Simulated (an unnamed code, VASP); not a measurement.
Si2Cl: VASP beside the unnamed code

File INCAR:

```
SYSTEM = Si2Cl
PREC = Accurate ; ENCUT = 600
EDIFF = 1E-7 ; ISMEAR = 0
SIGMA = 0.1 ; LREAL = .False.
LASPH = .True. ; NELM = 100
ALGO = Normal ; ISIF = 3
LWAVE = .False. ; LCHARG = .False.
GGA = PE ; IBRION = 2
NSW = 90 ; EDIFFG = -0.04
```

The input KPOINTS:

```
regular mesh
0
Gamma
  6 6 6
  0 0 0
```

The input POSCAR:

```
Si2Cl
1.0
    2.0405060500      1.1780867200      3.3572728000
   -2.0405060500      1.1780867200      3.3572728000
    0.0000000000     -2.3561734300      3.3572728000
Si Cl
2 1
Direct
    0.2487566200      0.2487566200      0.2487566200
    0.7512433800      0.7512433800      0.7512433800
    0.0000000000      0.0000000000      0.0000000000
```

Input for the unnamed code:

```yaml
crystal:
  lattice:
    - [2.04050605, 1.17808672, 3.3572728]
    - [-2.04050605, 1.17808672, 3.3572728]
    - [0.0, -2.35617343, 3.3572728]
  atoms:
    - { symbol: Si, position: [0.24875662, 0.24875662, 0.24875662] }
    - { symbol: Si, position: [0.75124338, 0.75124338, 0.75124338] }
    - { symbol: Cl, position: [0.0, 0.0, 0.0] }
basis:
  ecutwfc: 420
kpoints:
  mp_grid: { grid: [6, 6, 6] }
hamiltonian:
  xc: pbe
scf:
  occupations: { method: gaussian, width: 0.1 }
  lower_state_search: "off"
output:
  forces: true
  stress: true
  eigenvalues: true
relax:
  adjacent_minimum: "off"
  f_tol: 0.04
  max_steps: 70
  cell: { stress_tol: 0.4 }
```

Alike in both runs: task relaxation of cell and atoms; functional PBE; k mesh 6 × 6 × 6; occupations gaussian, width 0.1 eV; no spin polarisation.

```csv
,VASP,unnamed code
version,VASP 6.6.1,unnamed code
potentials or method,"VASP PAW PBE potentials, release 64 (Si, Cl), cutoff 600 eV","scalar-relativistic, plane waves, PAW"
valence electrons in the cell,15,15
```

```csv
,VASP,unnamed code,unnamed code less VASP
"gap on the k mesh at the Fermi level, each at its own relaxed structure (eV)",none,none,-
relaxed volume (Å³/atom),23.88,23.94,+0.054
relaxed cell length with the largest relative difference (Å),5.925,5.933,+0.0081
```

A gap of «none» marks a metal or a gap that the smearing closes.

Noted on VASP's run: the volume moved by over 15 %.

Time and hardware:

|  | VASP | unnamed code |
| --- | --- | --- |
| wall time | not given | 31 s |
| run on | 1 core | 1 thread |
| processor | AMD EPYC 9R45 (Zen 5) | Arm Neoverse V1 |
| launch command | `mpirun -np 1 vasp_std > vasp.out` | `dft run input.yaml --threads 1 --pin off --max-ram 2048MiB --backend cpu --events-out ev --progress --plain --runs-dir out` |

Each time is that of a single run on a host shared with other jobs, which can slow it. The unnamed code's time covers its whole relaxation, of 20 steps. The unnamed code was a development build.
